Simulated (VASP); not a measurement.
# ScTiTe3 (P6/mmm) in VASP: single point with PBE

Aim: the single point of ScTiTe3 with PBE.

Everything below comes from runs of VASP 6.6.1. Logs are shortened: lines on timing, memory, paths and dates and some standing lists are left out, and cuts for length are marked.

## (1) The cell of the first run

It takes space group P6/mmm (No. 191, hexagonal). Conventional cell: a = 9.095 Å, b = 9.095 Å, c = 4.262 Å, α = 90.00°, β = 90.00°, γ = 120.00°. Within 3.9 Å of Sc (site symmetry -6m2) lie 6 Te at 2.98 Å. Within 2.8 Å of Ti (site symmetry 6/mmm) lie 2 Ti at 2.13 Å. Ti (site symmetry 6/mmm) has 2 Ti at 2.13 Å within 2.8 Å. Within 3.9 Å of Te (site symmetry mm2) lie 2 Sc at 2.98 Å and 3 Ti at 3.17 to 3.82 Å and 4 Te at 3.17 to 3.60 Å.

The cell was generated, and may not be a known phase.

## (2) Single point, PBE

Contents of INCAR:

```
  PREC = Accurate
  ENCUT = 500
  EDIFF = 1E-6
  ISMEAR = 0
  SIGMA = 0.2
  LREAL = F
  LASPH = T
  NELM = 120
  ALGO = Normal
  ISIF = 2
  LWAVE = F
  LCHARG = F
  GGA = PE
  NBANDS = 52
  GGA_COMPAT = F
```

Contents of KPOINTS:

```
Automatic mesh
0
Gamma
  3 3 3
```

Contents of POSCAR:

```
ScTiTe3
1.0
    9.0952385440      0.0000000000      0.0000000000
   -4.5476192720      7.8767076326      0.0000000000
    0.0000000000      0.0000000000      4.2616895770
Sc Ti Te
2 2 6
Direct
    0.3333333333      0.6666666667      0.5000000000
    0.6666666667      0.3333333333      0.5000000000
    0.0000000000      0.0000000000      0.5000000000
    0.0000000000      0.0000000000      0.0000000000
    0.7987220314      0.2012779686      0.0000000000
    0.7987220314      0.5974440628      0.0000000000
    0.4025559372      0.2012779686      0.0000000000
    0.2012779686      0.7987220314      0.0000000000
    0.2012779686      0.4025559372      0.0000000000
    0.5974440628      0.7987220314      0.0000000000
```

Potentials or basis: VASP PAW PBE potentials, release 64 (Sc_sv, Ti_sv, Te).

The run is started by

```console
$ cat potpaw_PBE.64/Sc_sv/POTCAR potpaw_PBE.64/Ti_sv/POTCAR potpaw_PBE.64/Te/POTCAR > POTCAR
$ mpirun -np 1 vasp_std > vasp.out
```

OUTCAR:

```text
PREC = Accurate
   ENCUT = 500
   EDIFF = 1E-6
   ISMEAR = 0
   LREAL = F
   LASPH = T
   NELM = 120
   ISIF = 2
   GGA = PE

 ion  position               nearest neighbor table
   1  0.333  0.667  0.500-   8 2.98   8 2.98  10 2.98  10 2.98   9 2.98   9 2.98
   2  0.667  0.333  0.500-   5 2.98   5 2.98   7 2.98   7 2.98   6 2.98   6 2.98
   3  0.000  0.000  0.500-   4 2.13   4 2.13
   4  0.000  0.000  0.000-   3 2.13   3 2.13  10 3.17   7 3.17   5 3.17   8 3.17   6 3.17   9 3.17

   5  0.799  0.201  0.000-   2 2.98   2 2.98   9 3.17   4 3.17  10 3.17   7 3.60   6 3.60
   6  0.799  0.597  0.000-   2 2.98   2 2.98  10 3.17   8 3.17   4 3.17   7 3.60   5 3.60
   7  0.403  0.201  0.000-   2 2.98   2 2.98   9 3.17   4 3.17   8 3.17   5 3.60   6 3.60
   8  0.201  0.799  0.000-   1 2.98   1 2.98   6 3.17   4 3.17   7 3.17  10 3.60   9 3.60
   9  0.201  0.403  0.000-   1 2.98   1 2.98   7 3.17   5 3.17   4 3.17  10 3.60   8 3.60
  10  0.597  0.799  0.000-   1 2.98   1 2.98   6 3.17   4 3.17   5 3.17   8 3.60   9 3.60

  LATTYP: Found a hexagonal cell.
 ALAT       =     9.0952385440
 C/A-ratio  =     0.4685627052

  Lattice vectors:

 A1 = (   9.0952385440,   0.0000000000,   0.0000000000)
 A2 = (  -4.5476192720,   7.8767076326,   0.0000000000)
 A3 = (   0.0000000000,   0.0000000000,   4.2616895770)

Analysis of symmetry for initial positions (statically):
=====================================================================
 Subroutine PRICEL returns:
 Original cell was already a primitive cell.

 Routine SETGRP: Setting up the symmetry group for a
 hexagonal supercell.

 Subroutine GETGRP returns: Found 24 space group operations
 (whereof 24 operations were pure point group operations)
 out of a pool of 24 trial point group operations.

The static configuration has the point symmetry D_6h.

Analysis of symmetry for dynamics (positions and initial velocities):
=====================================================================
 Subroutine PRICEL returns:
 Original cell was already a primitive cell.

 Routine SETGRP: Setting up the symmetry group for a
 hexagonal supercell.

 Subroutine GETGRP returns: Found 24 space group operations
 (whereof 24 operations were pure point group operations)
 out of a pool of 24 trial point group operations.

The dynamic configuration has the point symmetry D_6h.

 Subroutine INISYM returns: Found 24 space group operations
 (whereof 24 operations are pure point group operations),
[... 101 lines left out ...]
   POTIM  = 0.5000    time-step for ionic-motion
   TEBEG  =    0.0;   TEEND  =   0.0 temperature during run
   PSTRESS=    0.0 pullay stress
   NELECT =      82.0000    total number of electrons
   NUPDOWN=      -1.0000    fix difference up-down
   EMIN   =  10.00;   EMAX   =-10.00  energy-range for DOS
   EFERMI =   0.00;   METHOD = LEGACY
   ISMEAR =     0;   SIGMA  =   0.20  broadening in eV -4-tet -1-fermi 0-gaus
   EFERMI_NEDOS =   21; number of points for ismear=-14 and -15
   IALGO  =     38    algorithm
   IMIX   =      4    mixing-type and parameters
     AMIX     =   0.40;   BMIX     =  1.00
     AMIX_MAG =   1.60;   BMIX_MAG =  1.00
  volume/ion in A,a.u.               =      30.53       206.03
  Fermi-wavevector in a.u.,A,eV,Ry     =   1.056248  1.996019 15.179474  1.115660
  Thomas-Fermi vector in A             =   2.191477
   LORBIT       =      0    0 simple, 1 ext, 2 COOP (PROOUT), +10 PAW based schemes
   GGA     = PE    functional components
   LHFCALC =     F    Hartree Fock is set to
   AEXX    =    0.0000 exact exchange contribution
   IVDW    =     0    specifies the selected vdW correction
   LEPSILON=     F    determine dielectric tensor
   LRPA    =     F    only Hartree local field effects (RPA)
 non-spin polarized calculation
 Gauss-broadening in eV      SIGMA  =   0.20
  energy-cutoff  :      500.00
  volume of cell :      305.31
 maximum number of plane-waves:      7779
 NGX is ok and might be reduce to    70

 number of electron      82.0000004 magnetization

 Free energy of the ion-electron system (eV)
  ---------------------------------------------------
  ext. energy  EPLUGINS =         0.00000000
  ---------------------------------------------------
  free energy    TOTEN  =       -47.93989519 eV

  energy without entropy =      -47.73464492  energy(sigma->0) =      -47.83727005

 E-fermi :   5.5834     XC(G=0):  -9.0891

 val. band max:        5.5637212517   @ k =   0.0000   0.0000   0.3333
 cond. band min:       5.6086452472   @ k =   0.0000   0.0000   0.3333
 fundamental gap:      0.0449239955
 Fermi energy:         5.5833950318

 k-point     1 :       0.0000    0.0000    0.0000
  band No.  band energies     occupation
      1     -51.5833      2.00000
      2     -50.4558      2.00000
      3     -44.8483      2.00000
      4     -44.8483      2.00000
      5     -29.1713      2.00000
      6     -27.9749      2.00000
[... 319 lines left out ...]
     51       6.9379      0.00000
     52       7.0600      0.00000

------------------------ aborting loop because EDIFF is reached ----------------------------------------

  FORCE on cell =-STRESS in cart. coord.  units (eV):
  Direction    XX          YY          ZZ          XY          YZ          ZX
  --------------------------------------------------------------------------------------
  -------------------------------------------------------------------------------------
  Total       -0.0658768     -0.0658768      0.8295809      0.0000000      0.0000000      0.0000000
  in kB       -0.3457025     -0.3457025      4.3534010      0.0000000      0.0000000      0.0000000
  external PRESSURE =       1.2206653 kB  Pullay stress =       0.0000000 kB

 VOLUME and BASIS-vectors are now :
 -----------------------------------------------------------------------------
  energy-cutoff  :      500.00
  volume of cell :      305.31
      direct lattice vectors                 reciprocal lattice vectors
     9.095238544  0.000000000  0.000000000     0.109947639  0.063478299  0.000000000
    -4.547619272  7.876707633  0.000000000     0.000000000  0.126956597  0.000000000
     0.000000000  0.000000000  4.261689577     0.000000000  0.000000000  0.234648719

 POSITION                                       TOTAL-FORCE (eV/Angst)
 -----------------------------------------------------------------------------------
     -0.00000      5.25114      2.13084         0.000000     -0.000000      0.000000
      4.54762      2.62557      2.13084        -0.000000     -0.000000      0.000000
      0.00000      0.00000      2.13084         0.000000     -0.000000      0.000000
      0.00000      0.00000      0.00000        -0.000000     -0.000000      0.000000
      6.34923      1.58541      0.00000         0.000405     -0.000234      0.000000
      4.54762      4.70589      0.00000        -0.000000      0.000468     -0.000000
      2.74601      1.58541      0.00000        -0.000405     -0.000234     -0.000000
     -1.80161      6.29130      0.00000        -0.000405      0.000234      0.000000
      0.00000      3.17082      0.00000         0.000000     -0.000468      0.000000
      1.80161      6.29130      0.00000         0.000405      0.000234     -0.000000
 -----------------------------------------------------------------------------------
    total drift:                                0.000000     -0.000000     -0.000000

  FREE ENERGIE OF THE ION-ELECTRON SYSTEM (eV)
  ---------------------------------------------------
  free  energy   TOTEN  =       -47.9398951898 eV

  energy  without entropy=      -47.7346449201  energy(sigma->0) =      -47.83727005
```

It took 4.8 min on 1 thread of Intel Xeon 8481C, shared host; peak memory 0.44 GiB.

Results:

```
Free energy            : -47.9399 eV
Pressure               : 0.1 GPa
Band gap on the k mesh : zero (bands 41 and 42 overlap by 0.53 eV)
```

Stress tensor (GPa, compression positive):
```
-0.03  0.00  0.00
 0.00 -0.03  0.00
 0.00  0.00  0.44
```

Levels at points of the mesh, in eV from the Fermi level:
| k point | band 39 | band 40 | band 41 | band 42 | band 43 | band 44 |
| --- | --- | --- | --- | --- | --- | --- |
| (0.00, 0.00, 0.00) | -1.43 | -0.97 | -0.45 | -0.45 | -0.30 | 0.38 |

Caveat: the k points lie up to 0.49 Å⁻¹ apart, too coarse for converged energies and pressures of a metal; spin-orbit coupling is left out, which moves the levels of the heavy elements.

The gap in the log of VASP goes by the Fermi energy; the results here count the filled bands.